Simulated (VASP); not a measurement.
# Al3C in VASP: a series of runs

The runs below take Al3C through single point, relaxation of the atoms, with PBE.

Everything below comes from runs of VASP 6.6.1. Logs are shortened: lines on timing, memory, paths and dates and some standing lists are left out, and cuts for length are marked.

## (1) The cell of the first run

The cell holds a slab with vacuum, 4 atoms: a = 2.857 Å, b = 2.857 Å, c = 19.675 Å, α = 90.00°, β = 90.00°, γ = 90.00°.

## (2) Single point, PBE

File INCAR:

```
SYSTEM = Al3C
PREC = Accurate ; ENCUT = 520
EDIFF = 1E-6 ; ISMEAR = 0
SIGMA = 0.1 ; LREAL = .False.
LASPH = .True. ; NELM = 120
ALGO = Normal ; ISIF = 2
LWAVE = .False. ; LCHARG = .False.
LDIPOL = .True. ; IDIPOL = 3
DIPOL = 0.5 0.5 0.361 ; GGA = PE
NBANDS = 14 ; GGA_COMPAT = .False.
NELMDL = -8
```

File KPOINTS:

```
Automatic mesh
0
Gamma
  9 9 1
  0 0 0
```

File POSCAR:

```
Al3C
1.0
    2.8567582918      0.0000000000      0.0000000000
    0.0000000000      2.8567582918      0.0000000000
    0.0000000000      0.0000000000     19.6746954317
Al C
3 1
Direct
    0.5000000000      0.5000000000      0.2033068321
    0.0000000000      0.0000000000      0.3092728609
    0.5000000000      0.5000000000      0.4154928578
    0.5000000000      0.5000000000      0.5151392620
```

Potentials or basis: VASP PAW PBE potentials, release 64 (Al, C).

The run is started by

```sh
> cat potpaw_PBE.64/Al/POTCAR potpaw_PBE.64/C/POTCAR > POTCAR
> mpirun -np 1 vasp_std > vasp.out
```

OUTCAR:

```text
SYSTEM = Al3C
   PREC = Accurate
   ENCUT = 520
   EDIFF = 1E-6
   ISMEAR = 0
   LREAL = .False.
   LASPH = .True.
   NELM = 120
   ISIF = 2
   GGA = PE
   NELMDL = -8

 ion  position               nearest neighbor table
   1  0.500  0.500  0.203-   2 2.90   2 2.90   2 2.90   2 2.90
   2  0.000  0.000  0.309-   1 2.90   1 2.90   1 2.90   1 2.90   3 2.91   3 2.91   3 2.91   3 2.91

   3  0.500  0.500  0.415-   4 1.96   2 2.91   2 2.91   2 2.91   2 2.91
   4  0.500  0.500  0.515-   3 1.96

  LATTYP: Found a simple tetragonal cell.
 ALAT       =     2.8567582918
 C/A-ratio  =     6.8870703861

  Lattice vectors:

 A1 = (   2.8567582918,   0.0000000000,   0.0000000000)
 A2 = (   0.0000000000,   2.8567582918,   0.0000000000)
 A3 = (   0.0000000000,   0.0000000000,  19.6746954317)

Analysis of symmetry for initial positions (statically):
=====================================================================
 Subroutine PRICEL returns:
 Original cell was already a primitive cell.

 Routine SETGRP: Setting up the symmetry group for a
 simple tetragonal supercell.

 Subroutine GETGRP returns: Found  8 space group operations
 (whereof  8 operations were pure point group operations)
 out of a pool of 16 trial point group operations.

The static configuration has the point symmetry C_4v.

Analysis of symmetry for dynamics (positions and initial velocities):
=====================================================================
 Subroutine PRICEL returns:
 Original cell was already a primitive cell.

 Routine SETGRP: Setting up the symmetry group for a
 simple tetragonal supercell.

 Subroutine GETGRP returns: Found  8 space group operations
 (whereof  8 operations were pure point group operations)
 out of a pool of 16 trial point group operations.

The dynamic configuration has the point symmetry C_4v.

 Subroutine INISYM returns: Found  8 space group operations
 (whereof  8 operations are pure point group operations),
 and found     1 'primitive' translations

----------------------------------------------------------------------------------------

                                     Primitive cell

  volume of cell :     160.5665

  direct lattice vectors                    reciprocal lattice vectors
     2.856758292  0.000000000  0.000000000     0.350047116  0.000000000  0.000000000
     0.000000000  2.856758292  0.000000000     0.000000000  0.350047116  0.000000000
     0.000000000  0.000000000 19.674695432     0.000000000  0.000000000  0.050826708

  length of vectors
[... 95 lines left out ...]
     AMIX     =   0.40;   BMIX     =  1.00
     AMIX_MAG =   1.60;   BMIX_MAG =  1.00
  volume/ion in A,a.u.               =      40.14       270.89
  Fermi-wavevector in a.u.,A,eV,Ry     =   0.708224  1.338350  6.824437  0.501582
  Thomas-Fermi vector in A             =   1.794483
   LORBIT       =      0    0 simple, 1 ext, 2 COOP (PROOUT), +10 PAW based schemes
   GGA     = PE    functional components
   LHFCALC =     F    Hartree Fock is set to
   AEXX    =    0.0000 exact exchange contribution
   IVDW    =     0    specifies the selected vdW correction
   LEPSILON=     F    determine dielectric tensor
   LRPA    =     F    only Hartree local field effects (RPA)
 non-spin polarized calculation
 Gauss-broadening in eV      SIGMA  =   0.10
  energy-cutoff  :      520.00
  volume of cell :      160.57
 maximum number of plane-waves:      4361
 NGX is ok and might be reduce to    24

 number of electron      13.0000001 magnetization

 dipolmoment           0.000000      0.000000      0.141560 electrons x Angstroem

 Free energy of the ion-electron system (eV)
  ---------------------------------------------------
  ext. energy  EPLUGINS =         0.00000000
  ---------------------------------------------------
  free energy    TOTEN  =       -14.50760093 eV

  energy without entropy =      -14.49409825  energy(sigma->0) =      -14.50084959

 E-fermi :  -0.9339     XC(G=0):  -4.8690

 val. band max:       -0.9752041689   @ k =   0.2222   0.1111   0.0000
 cond. band min:      -0.8775766979   @ k =   0.4444   0.3333   0.0000
 fundamental gap:      0.0976274710
 Fermi energy:        -0.9339193408

 k-point     1 :       0.0000    0.0000    0.0000
  band No.  band energies     occupation
      1     -11.7536      2.00000
      2     -10.8555      2.00000
      3      -8.6158      2.00000
      4      -5.2786      2.00000
      5      -2.8056      2.00000
      6      -0.0197      0.00000
      7       1.5878      0.00000
      8       1.5878      0.00000
      9       2.6712      0.00000
     10       4.2818      0.00000
     11       5.1162      0.00000
     12       5.4658      0.00000
     13       5.4658      0.00000
     14       5.7908      0.00000
[... 224 lines left out ...]
      1      -8.5539      2.00000
      2      -4.3261      2.00000
      3      -3.0764      2.00000
      4      -2.5597      2.00000
      5      -2.0213      2.00000
      6      -1.6927      2.00000
      7      -1.3744      2.00000
      8      -0.7005      0.00097
      9      -0.4177      0.00000
     10      -0.1773      0.00000
     11       0.7294      0.00000
     12       1.7884      0.00000
     13       2.0346      0.00000
     14       2.6345      0.00000

------------------------ aborting loop because EDIFF is reached ----------------------------------------

 vacuum level on the upper side and lower side of the slab       (xc-potential included)         1.512        -1.541

  FORCE on cell =-STRESS in cart. coord.  units (eV):
  Direction    XX          YY          ZZ          XY          YZ          ZX
  --------------------------------------------------------------------------------------
  -------------------------------------------------------------------------------------
  Total       -3.1917615     -3.1917615     -0.2019370      0.0000000      0.0000000     -0.0000000
  in kB      -31.8482812    -31.8482812     -2.0149830      0.0000000      0.0000000     -0.0000000
  external PRESSURE =     -21.9038484 kB  Pullay stress =       0.0000000 kB

 VOLUME and BASIS-vectors are now :
 -----------------------------------------------------------------------------
  energy-cutoff  :      520.00
  volume of cell :      160.57
      direct lattice vectors                 reciprocal lattice vectors
     2.856758292  0.000000000  0.000000000     0.350047116  0.000000000  0.000000000
     0.000000000  2.856758292  0.000000000     0.000000000  0.350047116  0.000000000
     0.000000000  0.000000000 19.674695432     0.000000000  0.000000000  0.050826708

 POSITION                                       TOTAL-FORCE (eV/Angst)
 -----------------------------------------------------------------------------------
      1.42838      1.42838      4.00000         0.000000      0.000000      0.013195
      0.00000      0.00000      6.08485        -0.000000      0.000000      0.084591
      1.42838      1.42838      8.17470         0.000000     -0.000000     -0.111216
      1.42838      1.42838     10.13521         0.000000      0.000000      0.013430
 -----------------------------------------------------------------------------------
    total drift:                                0.000000      0.000000     -0.000083

  FREE ENERGIE OF THE ION-ELECTRON SYSTEM (eV)
  ---------------------------------------------------
  free  energy   TOTEN  =       -14.5076009289 eV

  energy  without entropy=      -14.4940982539  energy(sigma->0) =      -14.50084959

 vacuum level on the upper side and lower side of the slab         6.370         3.229
```

OSZICAR:

```text
N       E                     dE             d eps       ncg     rms          rms(c)
DAV:   1     0.354322395619E+02    0.35432E+02   -0.40945E+03   420   0.643E+02
DAV:   2    -0.104760181436E+02   -0.45908E+02   -0.42639E+02   598   0.110E+02
DAV:   3    -0.150956711819E+02   -0.46197E+01   -0.43632E+01   566   0.304E+01
[... 18 lines left out ...]
DAV:  22    -0.145075696532E+02   -0.73987E-05   -0.35287E-06   486   0.578E-03    0.277E-03
DAV:  23    -0.145075848540E+02   -0.15201E-04   -0.14113E-06   412   0.399E-03    0.160E-03
DAV:  24    -0.145075957402E+02   -0.10886E-04   -0.54643E-07   430   0.249E-03    0.116E-03
DAV:  25    -0.145076004730E+02   -0.47328E-05   -0.71432E-07   370   0.254E-03    0.268E-04
DAV:  26    -0.145076009289E+02   -0.45589E-06   -0.35236E-08   368   0.101E-03
   1 F= -.14507601E+02 E0= -.14500850E+02  d E =-.135027E-01
```

stdout:

```text
POSCAR found type information on POSCAR AlC
 POSCAR found :  2 types and       4 ions
 scaLAPACK will be used
 LDA part: xc-table for (Slater+PW92), standard interpolation
 POSCAR, INCAR and KPOINTS ok, starting setup
 FFT: planning ... GRIDC
 FFT: planning ... GRID_SOFT
 FFT: planning ... GRID
 WAVECAR not read
 entering main loop
```

Wall time 39 s (1 thread of Intel Xeon 8481C, shared host); peak memory 0.27 GiB.

What came out:

* Free energy: -14.5076 eV
* Largest force: 0.111 eV/Å
* Band gap on the k mesh: zero (an odd number of electrons rules out a gap without spin polarisation)

Forces in eV/Å, atoms in the order of the input:
```
Al   0.000  0.000  0.013
Al   0.000  0.000  0.085
Al   0.000  0.000 -0.111
C    0.000  0.000  0.013
```

Levels at points of the mesh, in eV from the Fermi level:
| k point | band 5 | band 6 | band 7 | band 8 | band 9 | band 10 |
| --- | --- | --- | --- | --- | --- | --- |
| (0.00, 0.00, 0.00) | -1.87 | 0.91 | 2.52 | 2.52 | 3.61 | 5.22 |

## (3) Single point, PBE

File INCAR:

```
PREC     = Accurate       # precision mode
ENCUT    = 520            # plane-wave cutoff, eV
EDIFF    = 1E-6           # SCF threshold, eV
ISMEAR   = 0              # smearing method
SIGMA    = 0.1            # smearing width, eV
LREAL    = False          # projectors in reciprocal space
LASPH    = True           # aspherical terms in the spheres
NELM     = 120            # most SCF steps
ALGO     = Normal         # electronic algorithm
ISIF     = 2              # what is computed and relaxed
LWAVE    = False          # write WAVECAR
LCHARG   = True           # write CHGCAR
LDIPOL   = True         
IDIPOL   = 3            
DIPOL    = 0.5 0.5 0.335
GGA      = PE             # functional
LELF     = True           # ELF
LVHAR    = True         
LVACPOTAV= True         
NBANDS   = 14             # bands
GGA_COMPAT= False        
NELMDL   = -8
```

File KPOINTS:

```
Automatic mesh
0
Gamma
  9 9 1
```

Edit POSCAR of step 2 so:

```diff
@@ -11,2 +11,2 @@
     0.5000000000      0.5000000000      0.4154928578
-    0.5000000000      0.5000000000      0.5151392620
+    1.0000000000      1.0000000000      0.4112085309
```

Potentials or basis: VASP PAW PBE potentials, release 64 (Al, C).

The run is started by

```sh
> cat potpaw_PBE.64/Al/POTCAR potpaw_PBE.64/C/POTCAR > POTCAR
> mpirun -np 1 vasp_std > vasp.out
```

It took 59 s on 1 thread of Intel Xeon (Emerald Rapids), shared host; peak memory 0.27 GiB.

Results (log left out):

- Free energy: -18.7774 eV
- Largest force: 0.704 eV/Å
- Band gap on the k mesh: zero (an odd number of electrons rules out a gap without spin polarisation)

Forces on the atoms (eV/Å):
```
Al   0.000  0.000  0.538
Al   0.000  0.000 -0.704
Al   0.000  0.000  0.156
C    0.000  0.000  0.010
```

Levels at points of the mesh, in eV from the Fermi level:
| k point | band 2 | band 3 | band 4 | band 5 | band 6 | band 7 | band 8 | band 9 | band 10 | band 11 |
| --- | --- | --- | --- | --- | --- | --- | --- | --- | --- | --- |
| (0.00, 0.00, 0.00) | -9.45 | -6.41 | -3.44 | -0.48 | -0.48 | 0.42 | 2.58 | 3.46 | 4.40 | 4.81 |

## (4) Relaxation of the atoms, PBE

File INCAR:

```
PREC = Accurate
ENCUT = 520
EDIFF = 1E-7
ISMEAR = 0
SIGMA = 0.1
LREAL = F
LASPH = T
NELM = 120
ALGO = Normal
ISIF = 2
LWAVE = F
LCHARG = F
LDIPOL = T
IDIPOL = 3
DIPOL = 0.5 0.5 0.361
GGA = PE
IBRION = 2
NSW = 36
EDIFFG = -0.025
GGA_COMPAT = F
NELMIN = 4
NELMDL = -8
```

File KPOINTS:

```
regular mesh
0
Gamma
  9 9 1
```

File POSCAR:

```
Al3C
1.0
    2.8567582918      0.0000000000      0.0000000000
    0.0000000000      2.8567582918      0.0000000000
    0.0000000000      0.0000000000     19.6746954317
Al C
3 1
Selective dynamics
Direct
    0.5000000000      0.5000000000      0.2033068321  F F F
    0.0000000000      0.0000000000      0.3092728609  F F F
    0.5000000000      0.5000000000      0.4154928578  F F F
    0.5000000000      0.5000000000      0.5161297397  F F T
```

The run is started by

```sh
> cat potpaw_PBE.64/Al/POTCAR potpaw_PBE.64/C/POTCAR > POTCAR
> mpirun -np 1 vasp_std > vasp.out
```

It took 94 s on 1 thread of Intel Xeon 8481C, shared host; peak memory 0.28 GiB.

The run converged. Its results:

| Item | Value |
| --- | --- |
| Free energy | -14.5076 eV |
| Energy gained by relaxing | 0.5 meV/atom |
| Ionic steps | 3 |
| Band gap on the k mesh | zero (an odd number of electrons rules out a gap without spin polarisation) |

Step by step:
| step | energy change (eV) | largest force on free atoms (eV/Å) | pressure (GPa) |
| --- | --- | --- | --- |
| 1 | 0.0000 | 0.2044 | -2.34 |
| 2 | -0.0015 | 0.0971 | -2.26 |
| 3 | -0.0019 | 0.0003 | -2.20 |

Final structure:
```yaml
crystal:
  lattice:
    - [2.85676, 0.00000, 0.00000]
    - [0.00000, 2.85676, 0.00000]
    - [0.00000, 0.00000, 19.67470]
  atoms:
    - { symbol: Al, position: [0.50000, 0.50000, 0.20331] }
    - { symbol: Al, position: [0.00000, 0.00000, 0.30927] }
    - { symbol: Al, position: [0.50000, 0.50000, 0.41549] }
    - { symbol: C, position: [0.50000, 0.50000, 0.51520] }
```

Levels at points of the mesh, in eV from the Fermi level:
```tsv
k point	band 5	band 6	band 7	band 8	band 9	band 10
(0.00, 0.00, 0.00)	-1.87	0.91	2.52	2.52	3.60	5.20
```

## (5) Summary

| task | cell | atoms held fixed (from 0) | atoms held along some axes (from 0) | gap on the mesh (eV) | largest force (eV/Å) |
| --- | --- | --- | --- | --- | --- |
| single point | as given, atomic positions A | - | - | none | 0.11 |
| single point | as given, atomic positions B | - | - | none | 0.70 |
| relaxation of the atoms | atoms relaxed, atomic positions C | [0, 1, 2] | atom 3 along a and b | none | - |

Alike in all rows: level PBE; potentials or basis VASP PAW PBE potentials, release 64 (Al, C); no spin polarisation; k mesh 9 × 9 × 1; cutoff (eV) 520; smearing gaussian 0.1 eV.

Total energies depend on the potentials used, so only differences within one code and one set of settings carry meaning.

The gap in the log of VASP goes by the Fermi energy; the results here count the filled bands.